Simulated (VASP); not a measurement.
Here is a VASP 6.6.1 calculation.

INCAR

```
PREC     = Accurate       # precision mode
ENCUT    = 500            # plane-wave cutoff, eV
EDIFF    = 1E-6           # SCF threshold, eV
ISMEAR   = 0              # smearing method
SIGMA    = 0.15           # smearing width, eV
LREAL    = F              # projectors in reciprocal space
LASPH    = T              # aspherical terms in the spheres
NELM     = 120            # most SCF steps
ALGO     = Normal         # electronic algorithm
ISIF     = 2              # what is computed and relaxed
LWAVE    = F              # write WAVECAR
LCHARG   = F              # write CHGCAR
NBANDS   = 18             # bands
GGA_COMPAT= F
```

Contents of KPOINTS:

```
regular mesh
0
Gamma
  18 18 10
```

File POSCAR:

```
CdAu
1.0
    3.0903320757      0.0000000000      0.0000000000
   -1.5451660378      2.6763060837      0.0000000000
    0.0000000000      0.0000000000      4.6012820500
Cd Au
1 1
Direct
    0.0000000000      0.0000000000      0.0000000000
    0.3333333333      0.6666666667      0.5000000000
```

Potentials or basis: VASP PAW LDA potentials, release 64 (Cd, Au).

The run is started by

```console
$ cat potpaw_LDA.64/Cd/POTCAR potpaw_LDA.64/Au/POTCAR > POTCAR
$ mpirun -np 1 vasp_std > vasp.out
```

Question: Estimate the pressure.

Answer: -6.9 GPa.

Question: Estimate the band gap on the k mesh.

Answer: Zero (an odd number of electrons rules out a gap without spin polarisation).

Stress tensor (GPa, compression positive):
```
-6.49  0.00  0.00
 0.00 -6.49  0.00
 0.00  0.00 -7.60
```

Caveat: the cell stands under tension; spin-orbit coupling is left out, which moves the levels of the heavy elements.

The LDA single point behind this (2 atoms in its input) took 2.4 min of wall time on one MPI rank of Intel Xeon 8481C. The host was shared with other jobs, which can slow a run.
